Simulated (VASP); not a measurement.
# Mg5SiN2 (I-4m2) in VASP: notebook

Mg5SiN2 is run at these levels: PBE; tasks: single point.

Everything below comes from runs of VASP 6.6.1. Logs are shortened: lines on timing, memory, paths and dates and some standing lists are left out, and cuts for length are marked.

### 1 The cell of the first run

The structure is tetragonal, space group I-4m2 (No. 119). Conventional cell: a = 3.945 Å, b = 3.945 Å, c = 16.895 Å, α = 90.00°, β = 90.00°, γ = 90.00°. Within 3.2 Å of Mg (site symmetry 2mm) lie 2 N at 2.40 Å and 2 Si at 2.48 Å and 5 Mg at 2.73 to 2.87 Å. Within 3.0 Å of Mg (site symmetry 2mm) lie 2 N at 2.09 Å and 4 Mg at 2.87 Å and 2 Si at 2.94 Å. Within 3.2 Å of Mg (site symmetry -4m2) lie 4 N at 2.39 Å and 2 Mg at 2.73 Å. Within 3.3 Å of Si (site symmetry -4m2) lie 8 Mg at 2.48 to 2.94 Å. Within 2.8 Å of N (site symmetry 2mm) lie 6 Mg at 2.09 to 2.40 Å.

### 2 Single point, PBE (atoms taken out)

INCAR reads:

```
PREC = Accurate
ENCUT = 520
EDIFF = 1E-6
ISMEAR = 0
SIGMA = 0.15
LREAL = False
LASPH = True
NELM = 60
ALGO = Normal
ISIF = 2
LWAVE = False
LCHARG = True
GGA = PE
LELF = True
LVHAR = True
NBANDS = 22
```

KPOINTS reads:

```
regular mesh
0
Gamma
  4 4 4
```

POSCAR reads:

```
Mg5SiN2
1.0
   -1.9723360015      1.9723360015      8.4475078144
    1.9723360015     -1.9723360015      8.4475078144
    1.9723360015      1.9723360015     -8.4475078144
Mg Si N
5 1 2
Direct
    0.4114389293      0.9114389293      0.5000000000
    0.8706912573      0.3706912573      0.5000000000
    0.0885610707      0.5885610707      0.5000000000
    0.6293087427      0.1293087427      0.5000000000
    0.2500000000      0.7500000000      0.5000000000
    0.0000000000      0.0000000000      0.0000000000
    0.3299928463      0.3299928463      0.0000000000
    0.6700071537      0.6700071537      0.0000000000
```

Potentials or basis: VASP PAW PBE potentials, release 64 (Mg, Si, N).

Run with:

```sh
$ cat potpaw_PBE.64/Mg/POTCAR potpaw_PBE.64/Si/POTCAR potpaw_PBE.64/N/POTCAR > POTCAR
$ mpirun -np 1 vasp_std > vasp.out
```

OUTCAR:

```text
PREC = Accurate
   ENCUT = 520
   EDIFF = 1E-6
   ISMEAR = 0
   LREAL = False
   LASPH = True
   NELM = 60
   ISIF = 2
   GGA = PE

 ion  position               nearest neighbor table
   1  0.411  0.911  0.500-   7 2.40   7 2.40   6 2.48   6 2.48   5 2.73   2 2.87   2 2.87   2 2.87
                             2 2.87
   2  0.871  0.371  0.500-   7 2.09   7 2.09   1 2.87   1 2.87   1 2.87   1 2.87   6 2.94   6 2.94
                             5 3.46   5 3.46   5 3.46   5 3.46
   3  0.089  0.589  0.500-   8 2.40   8 2.40   6 2.48   6 2.48   5 2.73   4 2.87   4 2.87   4 2.87
                             4 2.87
   4  0.629  0.129  0.500-   8 2.09   8 2.09   3 2.87   3 2.87   3 2.87   3 2.87   6 2.94   6 2.94
                             5 3.46   5 3.46   5 3.46   5 3.46
   5  0.250  0.750  0.500-   7 2.39   8 2.39   7 2.39   8 2.39   3 2.73   1 2.73   2 3.46   2 3.46
                             4 3.46   4 3.46   2 3.46   4 3.46   2 3.46   4 3.46
   6  0.000  0.000  0.000-   3 2.48   1 2.48   3 2.48   1 2.48   4 2.94   4 2.94   2 2.94   2 2.94

   7  0.330  0.330  0.000-   2 2.09   2 2.09   5 2.39   5 2.39   1 2.40   1 2.40
   8  0.670  0.670  0.000-   4 2.09   4 2.09   5 2.39   5 2.39   3 2.40   3 2.40

  LATTYP: Found a body centered tetragonal cell.
 ALAT       =     3.9446720030
 C/A-ratio  =     4.2829963089

  Lattice vectors:

 A1 = (  -1.9723360015,   1.9723360015,   8.4475078144)
 A2 = (   1.9723360015,  -1.9723360015,   8.4475078144)
 A3 = (   1.9723360015,   1.9723360015,  -8.4475078144)

Analysis of symmetry for initial positions (statically):
=====================================================================
 Subroutine PRICEL returns:
 Original cell was already a primitive cell.

 Routine SETGRP: Setting up the symmetry group for a
 body centered tetragonal supercell.

 Subroutine GETGRP returns: Found  8 space group operations
 (whereof  8 operations were pure point group operations)
 out of a pool of 16 trial point group operations.

The static configuration has the point symmetry D_2d.

Analysis of symmetry for dynamics (positions and initial velocities):
=====================================================================
 Subroutine PRICEL returns:
 Original cell was already a primitive cell.

 Routine SETGRP: Setting up the symmetry group for a
 body centered tetragonal supercell.

 Subroutine GETGRP returns: Found  8 space group operations
 (whereof  8 operations were pure point group operations)
 out of a pool of 16 trial point group operations.

The dynamic configuration has the point symmetry D_2d.

[... 105 lines left out ...]
   ISYM   =      2    0-nonsym 1-usesym 2-fastsym
   POTIM  = 0.5000    time-step for ionic-motion
   TEBEG  =    0.0;   TEEND  =   0.0 temperature during run
   PSTRESS=    0.0 pullay stress
   NELECT =      24.0000    total number of electrons
   NUPDOWN=      -1.0000    fix difference up-down
   EMIN   =  10.00;   EMAX   =-10.00  energy-range for DOS
   EFERMI =   0.00;   METHOD = LEGACY
   ISMEAR =     0;   SIGMA  =   0.15  broadening in eV -4-tet -1-fermi 0-gaus
   EFERMI_NEDOS =   21; number of points for ismear=-14 and -15
   IALGO  =     38    algorithm
   IMIX   =      4    mixing-type and parameters
     AMIX     =   0.40;   BMIX     =  1.00
     AMIX_MAG =   1.60;   BMIX_MAG =  1.00
  volume/ion in A,a.u.               =      16.43       110.88
  Fermi-wavevector in a.u.,A,eV,Ry     =   0.928742  1.755068 11.735866  0.862562
  Thomas-Fermi vector in A             =   2.054951
   LORBIT       =      0    0 simple, 1 ext, 2 COOP (PROOUT), +10 PAW based schemes
   GGA     = PE    functional components
   LHFCALC =     F    Hartree Fock is set to
   AEXX    =    0.0000 exact exchange contribution
   IVDW    =     0    specifies the selected vdW correction
   LEPSILON=     F    determine dielectric tensor
   LRPA    =     F    only Hartree local field effects (RPA)
 non-spin polarized calculation
 Gauss-broadening in eV      SIGMA  =   0.15
  energy-cutoff  :      520.00
  volume of cell :      131.45
 maximum number of plane-waves:      3583
 NGX is ok and might be reduce to    70

 number of electron      24.0000001 magnetization

 Free energy of the ion-electron system (eV)
  ---------------------------------------------------
  ext. energy  EPLUGINS =         0.00000000
  ---------------------------------------------------
  free energy    TOTEN  =       -30.97844294 eV

  energy without entropy =      -30.93365516  energy(sigma->0) =      -30.95604905

 E-fermi :   4.1486     XC(G=0):  -9.2376

 val. band max:        4.1455188324   @ k =   0.2500  -0.0000   0.0000
 cond. band min:       4.1931374976   @ k =   0.2500   0.2500   0.2500
 fundamental gap:      0.0476186652
 Fermi energy:         4.1486188379

 k-point     1 :       0.0000    0.0000    0.0000
  band No.  band energies     occupation
      1     -10.0146      2.00000
      2      -9.6967      2.00000
      3      -4.8794      2.00000
      4      -0.8860      2.00000
      5       0.1413      2.00000
      6       0.8401      2.00000
[... 314 lines left out ...]
     21       9.9994      0.00000
     22      10.0885      0.00000

------------------------ aborting loop because EDIFF is reached ----------------------------------------

  FORCE on cell =-STRESS in cart. coord.  units (eV):
  Direction    XX          YY          ZZ          XY          YZ          ZX
  --------------------------------------------------------------------------------------
  -------------------------------------------------------------------------------------
  Total       -0.4326224     -0.4326224      0.0969815      0.0000000      0.0000000      0.0000000
  in kB       -5.2731382     -5.2731382      1.1820863      0.0000000      0.0000000      0.0000000
  external PRESSURE =      -3.1213967 kB  Pullay stress =       0.0000000 kB

 VOLUME and BASIS-vectors are now :
 -----------------------------------------------------------------------------
  energy-cutoff  :      520.00
  volume of cell :      131.45
      direct lattice vectors                 reciprocal lattice vectors
    -1.972336001  1.972336001  8.447507814     0.000000000  0.253506502  0.059189054
     1.972336001 -1.972336001  8.447507814     0.253506502  0.000000000  0.059189054
     1.972336001  1.972336001 -8.447507814     0.253506502  0.253506502  0.000000000

 POSITION                                       TOTAL-FORCE (eV/Angst)
 -----------------------------------------------------------------------------------
      1.97234      0.00000      6.95127        -0.000000      0.000000     -0.042152
      0.00000      1.97234      6.26283        -0.000000      0.000000     -0.076892
      1.97234      0.00000      1.49624        -0.000000      0.000000      0.042152
      0.00000      1.97234      2.18467         0.000000      0.000000      0.076892
      1.97234      0.00000      4.22375        -0.000000      0.000000     -0.000000
      0.00000      0.00000      0.00000        -0.000000      0.000000     -0.000000
      0.00000      0.00000      5.57523         0.000000     -0.000000      0.057141
      0.00000      0.00000     11.31978         0.000000     -0.000000     -0.057141
 -----------------------------------------------------------------------------------
    total drift:                               -0.000000      0.000000      0.000000

  FREE ENERGIE OF THE ION-ELECTRON SYSTEM (eV)
  ---------------------------------------------------
  free  energy   TOTEN  =       -30.9784429437 eV

  energy  without entropy=      -30.9336551577  energy(sigma->0) =      -30.95604905
```

Run time: 6.2 min. Hardware: 1 thread of Intel Xeon 8259CL, shared host; peak memory 0.68 GiB.

What came out:

| Quantity | Value |
| --- | --- |
| Free energy | -30.9784 eV |
| Pressure | -0.3 GPa |
| Largest force | 0.077 eV/Å |
| Band gap on the k mesh | zero (bands 12 and 13 overlap by 0.45 eV) |

Forces in eV/Å, atoms in the order of the input:
```
Mg   0.000  0.000 -0.042
Mg   0.000  0.000 -0.077
Mg   0.000  0.000  0.042
Mg   0.000  0.000  0.077
Mg   0.000  0.000  0.000
Si   0.000  0.000  0.000
N    0.000  0.000  0.057
N    0.000  0.000 -0.057
```

Stress tensor (GPa, compression positive):
```
-0.53  0.00  0.00
 0.00 -0.53  0.00
 0.00  0.00  0.12
```

Caveat: the k points lie up to 0.41 Å⁻¹ apart; the cell differs from its parent crystal (atoms taken out); semilocal functionals underestimate gaps, and a narrow one can read as zero.

### 3 Single point, PBE (atoms taken out)

INCAR reads:

```
PREC = Accurate ; ENCUT = 520
EDIFF = 1E-6 ; ISMEAR = 0
SIGMA = 0.1 ; LREAL = F
LASPH = T ; NELM = 80
ALGO = Normal ; ISIF = 2
LWAVE = F ; LCHARG = T
GGA = PE ; LELF = T
LVHAR = T ; NBANDS = 22
```

KPOINTS reads:

```
regular mesh
0
Gamma
  12 12 12
```

POSCAR reads:

```
Mg5SiN2
1.0
   -1.9766346601      1.9766346601      8.3780090766
    1.9766346601     -1.9766346601      8.3780090766
    1.9766346601      1.9766346601     -8.3780090766
Mg Si N
5 1 2
Direct
    0.4127029912      0.9127029912      0.5000000000
    0.8721049852      0.3721049852      0.5000000000
    0.0872970088      0.5872970088      0.5000000000
    0.6278950148      0.1278950148      0.5000000000
    0.2500000000      0.7500000000      0.5000000000
    0.0000000000      0.0000000000      0.0000000000
    0.3302052992      0.3302052992      0.0000000000
    0.6697947008      0.6697947008      0.0000000000
```

Potentials or basis: VASP PAW PBE potentials, release 64 (Mg, Si, N).

Run with:

```sh
$ cat potpaw_PBE.64/Mg/POTCAR potpaw_PBE.64/Si/POTCAR potpaw_PBE.64/N/POTCAR > POTCAR
$ mpirun -np 1 vasp_std > vasp.out
```

OUTCAR:

```text
PREC = Accurate
   ENCUT = 520
   EDIFF = 1E-6
   ISMEAR = 0
   LREAL = F
   LASPH = T
   NELM = 80
   ISIF = 2
   GGA = PE

 ion  position               nearest neighbor table
   1  0.413  0.913  0.500-   7 2.41   7 2.41   6 2.46   6 2.46   5 2.73   2 2.88   2 2.88   2 2.88
                             2 2.88   4 3.61
   2  0.872  0.372  0.500-   7 2.10   7 2.10   1 2.88   1 2.88   1 2.88   1 2.88   6 2.92   6 2.92
                             5 3.46   5 3.46   5 3.46   5 3.46   3 3.61
   3  0.087  0.587  0.500-   8 2.41   8 2.41   6 2.46   6 2.46   5 2.73   4 2.88   4 2.88   4 2.88
                             4 2.88   2 3.61
   4  0.628  0.128  0.500-   8 2.10   8 2.10   3 2.88   3 2.88   3 2.88   3 2.88   6 2.92   6 2.92
[... 821 lines left out ...]
  in kB       -1.8334896     -1.8334896     -1.5117978      0.0000000      0.0000000      0.0000000
  external PRESSURE =      -1.7262590 kB  Pullay stress =       0.0000000 kB

 VOLUME and BASIS-vectors are now :
 -----------------------------------------------------------------------------
  energy-cutoff  :      520.00
  volume of cell :      130.93
      direct lattice vectors                 reciprocal lattice vectors
    -1.976634660  1.976634660  8.378009077     0.000000000  0.252955192  0.059680050
     1.976634660 -1.976634660  8.378009077     0.252955192  0.000000000  0.059680050
     1.976634660  1.976634660 -8.378009077     0.252955192  0.252955192  0.000000000

 POSITION                                       TOTAL-FORCE (eV/Angst)
 -----------------------------------------------------------------------------------
      1.97663     -0.00000      6.91526        -0.000000     -0.000000     -0.012889
      0.00000      1.97663      6.23500        -0.000000      0.000000     -0.001183
      1.97663     -0.00000      1.46275         0.000000      0.000000      0.012889
     -0.00000      1.97663      2.14301        -0.000000      0.000000      0.001183
      1.97663      0.00000      4.18900         0.000000     -0.000000      0.000000
      0.00000      0.00000      0.00000         0.000000     -0.000000      0.000000
      0.00000      0.00000      5.53293         0.000000      0.000000      0.008186
      0.00000      0.00000     11.22309        -0.000000     -0.000000     -0.008186
 -----------------------------------------------------------------------------------
    total drift:                               -0.000000      0.000000     -0.000000

  FREE ENERGIE OF THE ION-ELECTRON SYSTEM (eV)
  ---------------------------------------------------
  free  energy   TOTEN  =       -31.0180328747 eV

  energy  without entropy=      -31.0111867247  energy(sigma->0) =      -31.01460980
```

Wall time 59 min (1 thread of Intel Xeon 8259CL, shared host); peak memory 0.99 GiB.

Results:

- Free energy: -31.0180 eV
- Pressure: -0.2 GPa
- Largest force: 0.013 eV/Å
- Band gap on the k mesh: zero (bands 12 and 13 overlap by 0.74 eV)

Forces on the atoms (eV/Å):
```
Mg   0.000  0.000 -0.013
Mg   0.000  0.000 -0.001
Mg   0.000  0.000  0.013
Mg   0.000  0.000  0.001
Mg   0.000  0.000  0.000
Si   0.000  0.000  0.000
N    0.000  0.000  0.008
N    0.000  0.000 -0.008
```

Levels at points of the mesh, in eV from the Fermi level:
| k point | band 9 | band 10 | band 11 | band 12 | band 13 | band 14 | band 15 | band 16 |
| --- | --- | --- | --- | --- | --- | --- | --- | --- |
| (0.00, 0.00, 0.00) | -2.81 | -1.45 | -1.14 | -0.07 | -0.07 | 0.95 | 2.58 | 2.89 |
| (0.50, 0.00, 0.00) | -2.62 | -2.40 | -1.71 | 0.33 | 0.73 | 1.88 | 2.37 | 3.35 |
| (0.50, 0.50, 0.00) | -3.01 | -2.69 | -2.56 | -2.37 | 0.12 | 1.48 | 2.06 | 2.24 |
| (0.50, 0.50, 0.50) | -2.74 | -2.52 | -0.56 | -0.11 | -0.11 | 1.03 | 2.72 | 3.23 |

Caveat: the cell differs from its parent crystal (atoms taken out).

The gap in the log of VASP goes by the Fermi energy; the results here count the filled bands.